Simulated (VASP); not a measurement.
Al2H3:

```
Al H
1.0
     3.39562    0.00000    0.00000
    -1.69781    2.94069    0.00000
     0.00000    0.00000    4.49339
Al H
2 3
Cartesian
  0.0000 1.9605 1.0475
  1.6978 0.9802 3.4458
  0.0000 0.0000 0.0000
  0.0000 1.9605 2.9119
  1.6978 0.9802 1.5815
```

The cell was generated, and may not be a known phase.

```yaml
Program: VASP 6.6.1
Task: relaxation of cell and atoms
Functional: PBE
Potentials_or_basis: VASP PAW PBE potentials, release 64 (Al, H)
Cutoff: 600 eV
k_mesh: 12 × 12 × 8
Occupations: gaussian, width 0.1 eV
Spin: no spin polarisation
```

At the start: pressure 0.0 GPa; volume 8.97 Å³/atom.

Problem. Where does the relaxation end?

Solution. Over 12 steps the energy falls by 6.3 meV/atom and the volume is 8.84 Å³/atom (-1.5 %); space group P-3m1 (No. 164, to 0.1 Å) before and after.

The path:
```
step  energy change (eV)  largest force (eV/Å)  pressure (GPa)  volume (Å³)
   1              0.0000                0.0453            0.05        44.87
   2             -0.0046                0.0540           -0.03        44.88
   3             -0.0142                0.0711           -0.29        44.92
   4             -0.0229                0.0819           -0.61        44.94
   5             -0.0261                0.0487           -0.58        44.77
   6             -0.0268                0.0724           -0.76        44.91
   7             -0.0288                0.0562           -0.73        44.85
   8             -0.0291                0.0353            0.86        43.69
   9             -0.0306                0.0442            0.08        44.24
  10             -0.0314                0.0125           -0.02        44.27
  11             -0.0315                0.0113           -0.05        44.29
  12             -0.0315                0.0063            0.07        44.21
```

Final structure:
```xyz
5
Lattice="3.2163 0.0000 0.0000 -1.6081 2.7854 0.0000 0.0000 0.0000 4.9345" Properties=species:S:1:pos:R:3 pbc="T T T"
Al    0.0000    1.8569    1.1323
Al    1.6081    0.9285    3.8022
H    -1.6081    2.7854    0.0000
H     0.0000    1.8569    3.1315
H     1.6081    0.9285    1.8029
```

Caveat: an odd number of electrons without spin polarisation forces a metal; a magnetic or distorted state may lie lower.

Timing: the PBE cell relaxation behind this (5 atoms in its input) needed 2.2 min of wall time on one MPI rank of AMD EPYC 9R45 (Zen 5). Launch command: `mpirun -np 1 vasp_std > vasp.out`. The host was shared, so the time is rough.
